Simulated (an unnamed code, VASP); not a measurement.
**Ge: VASP beside the unnamed code**

```
Ge
1.0
     0.00000    2.77219    2.82877
     2.77219    0.00000    2.82877
     2.77219    2.77219    0.00000
Ge
2
Cartesian
  2.7722 2.7722 2.8288
  4.1583 4.1583 4.2432
```

Change from the starting cell: equal xx and yy strain of -2 %.

Alike in both runs: task single point; functional PBEsol; k mesh 11 × 11 × 11; occupations fermi-dirac, width 0.05 eV; no spin polarisation.

|  | VASP | unnamed code |
| --- | --- | --- |
| version | VASP 6.6.1 | unnamed code |
| potentials or method | VASP PAW PBE potentials, release 64 (Ge_d), cutoff 520 eV | all-electron LAPW, scalar-relativistic |

VASP gave:

```
pressure (GPa)                                                : 3.7
traceless stress, the component that is largest in VASP (GPa) : -1.04
```

Task: What did the unnamed code give for the same quantities?

Result: Pressure (GPa): 3.8; traceless stress, the component that is largest in VASP (GPa): -1.03.

VASP's potentials were made for PBE, not for PBEsol. The unnamed code ran all-electron here, and VASP with PAW potentials.

Cost of the runs:

- unnamed code: 29 s of wall time on 1 thread of an Intel Xeon Platinum 8488C (Sapphire Rapids), started by `dft run input.yaml --threads 1 --pin off --max-ram 3072MiB --backend cpu --events-out ev --progress --plain --runs-dir out`.

Each time is that of a single run on a shared host, so it is rough. A time includes anything else that the run computed. The unnamed code was a development build. These times show the scale of the cost.
